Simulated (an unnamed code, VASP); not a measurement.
# Two plane-wave programs on Si2Mo

File INCAR:

```
ALGO = Normal
EDIFF = 1E-7
ENCUT = 520
GGA = PS
ISIF = 2
ISMEAR = 0
LASPH = True
LCHARG = False
LREAL = False
LWAVE = False
NBANDS = 18
NELM = 60
PREC = Accurate
SIGMA = 0.15
```

The input KPOINTS:

```
k-points
0
Gamma
  18 18 18
```

Contents of POSCAR:

```
Si2Mo
1.0
   -1.5951226549      1.5951226549      3.9109090651
    1.5951226549     -1.5951226549      3.9109090651
    1.5951226549      1.5951226549     -3.9109090651
Si Mo
2 1
Direct
    0.3350567058      0.3019871485     -0.0330695573
    0.6649432942      0.6497407015     -0.0152025927
    0.0000000000      0.0141294771      0.0141294771
```

Input for the unnamed code:

```yaml
crystal:
  lattice:
    - [-1.5951226549, 1.5951226549, 3.9109090651]
    - [1.5951226549, -1.5951226549, 3.9109090651]
    - [1.5951226549, 1.5951226549, -3.9109090651]
  atoms:
    - { symbol: Si, position: [0.3350567058, 0.3019871485, -0.0330695573] }
    - { symbol: Si, position: [0.6649432942, 0.6497407015, -0.0152025927] }
    - { symbol: Mo, position: [0.0, 0.0141294771, 0.0141294771] }
basis:
  ecutwfc: 420
kpoints:
  mp_grid: { grid: [18, 18, 18] }
hamiltonian:
  xc: pbesol
  pseudopotentials: { kind: paw, paw: { folder: soft_1 } }
scf:
  occupations: { method: gaussian, width: 0.15 }
output:
  forces: true
  stress: true
  eigenvalues: true
```

Change from the starting cell: mode 4 frozen in at -0.077 Å and mode 7 at -0.029 Å (largest displacements).

Alike in both runs: task single point; functional PBEsol; k mesh 18 × 18 × 18; occupations gaussian, width 0.15 eV; no spin polarisation.

|  | VASP | unnamed code |
| --- | --- | --- |
| version | VASP 6.6.1 | unnamed code |
| potentials or method | VASP PAW PBE potentials, release 64 (Si, Mo_sv) | scalar-relativistic, plane waves, PAW |
| plane-wave cutoff (eV) | 520 | 420 |
| valence electrons in the cell | 22 | 22 |

|  | VASP | unnamed code | unnamed code less VASP |
| --- | --- | --- | --- |
| gap on the k mesh at the Fermi level (eV) | none | none | - |
| pressure (GPa) | 1.5 | 1.2 | -0.35 |
| traceless stress, the component that is largest in VASP (GPa) | 0.64 | 0.63 | -0.006 |
| rms of the force components (eV/Å) | 0.534 | 0.529 | -0.0047 |

VASP's potentials were made for PBE, not for PBEsol, and the unnamed code warns of the same on its side. Atom by atom the forces differ by 0.005 eV/Å (rms over components). A gap of «none» marks a metal or a gap that the smearing closes. With one functional, cell and mesh, what is left measures potentials, basis and numerics.

How long it took:

|  | unnamed code | VASP |
| --- | --- | --- |
| wall time | 45 s | not given |
| run on | 2 threads | 1 core |
| processor | Arm Neoverse V1 | Intel Xeon 6975P-C (Granite Rapids) |
| launch command | `dft run input.yaml --threads 2 --pin off --max-ram 4096MiB --backend cpu --events-out ev --progress --plain --runs-dir out` | `mpirun -np 1 vasp_std > vasp.out` |

Each time is that of a single run on a shared host, so it is rough. A run may also have computed things that aren't shown. The unnamed code was a development build.
